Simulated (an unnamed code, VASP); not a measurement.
## SnO2: VASP beside the unnamed code

The input INCAR:

```
ALGO = Normal ; EDIFF = 1E-7
EDIFFG = -0.08 ; ENCUT = 600
GGA = PE ; GGA_COMPAT = False
IBRION = 2 ; ISIF = 3
ISMEAR = 0 ; LASPH = True
LCHARG = False ; LREAL = False
LWAVE = False ; NELM = 120
NELMIN = 4 ; NSW = 36
PREC = Accurate ; SIGMA = 0.15
```

KPOINTS

```
k-points
0
Gamma
  4 4 4
```

File POSCAR:

```
SnO2
1.0
    0.0000000000      2.9595504500      2.9595504500
    2.9595504500      0.0000000000      2.9595504500
    2.9595504500      2.9595504500      0.0000000000
Sn O
1 2
Direct
    0.0000000000      0.0000000000      0.0000000000
    0.2500000000      0.2500000000      0.2500000000
    0.7500000000      0.7500000000      0.7500000000
```

Input for the unnamed code:

```yaml
crystal:
  lattice:
    - [0.0, 2.95955045, 2.95955045]
    - [2.95955045, 0.0, 2.95955045]
    - [2.95955045, 2.95955045, 0.0]
  atoms:
    - { symbol: Sn, position: [0.0, 0.0, 0.0] }
    - { symbol: O, position: [0.25, 0.25, 0.25] }
    - { symbol: O, position: [0.75, 0.75, 0.75] }
basis:
  ecutwfc: 420
kpoints:
  mp_grid: { grid: [4, 4, 4] }
hamiltonian:
  xc: pbe
scf:
  occupations: { method: gaussian, width: 0.15 }
  lower_state_search: "off"
output:
  forces: true
  stress: true
  eigenvalues: true
relax:
  adjacent_minimum: "off"
  f_tol: 0.08
  max_steps: 16
  cell: { stress_tol: 0.8 }
```

Change from the starting cell: species swapped into the K2Se type (Fm-3m, No. 225).

Alike in both runs: task relaxation of cell and atoms; functional PBE; k mesh 4 × 4 × 4; occupations gaussian, width 0.15 eV; no spin polarisation.

|  | VASP | unnamed code |
| --- | --- | --- |
| version | VASP 6.6.1 | unnamed code |
| potentials or method | VASP PAW PBE potentials, release 64 (Sn_d, O), cutoff 600 eV | scalar-relativistic, plane waves, PAW |
| valence electrons in the cell | 26 | 26 |

```csv
,VASP,unnamed code,unnamed code less VASP
"gap on the k mesh at the Fermi level, each at its own relaxed structure (eV)",none,none,-
relaxed volume (Å³/atom),11.39,11.40,+0.018
relaxed cell length with the largest relative difference (Å),3.642,3.644,+0.0019
```

A gap of «none» marks a metal or a gap that the smearing closes.

The k mesh is coarse, so the values compare programs but aren't converged. Noted on VASP's run: the volume moved by over 15 %.

Cost of the runs:

|  | VASP | unnamed code |
| --- | --- | --- |
| wall time | not given | 4.2 s |
| run on | 1 core | 1 thread |
| processor | AMD EPYC 9R45 (Zen 5) | Arm Neoverse V1 |
| launch command | `mpirun -np 1 vasp_std > vasp.out` | `dft run input.yaml --threads 1 --pin off --max-ram 2560MiB --backend cpu --events-out ev --progress --plain --runs-dir out` |

Each run was timed once on a host shared with other jobs, which can slow it. The unnamed code's time covers its whole relaxation, of 6 steps. The unnamed code was a development build. These times show the scale of the cost.
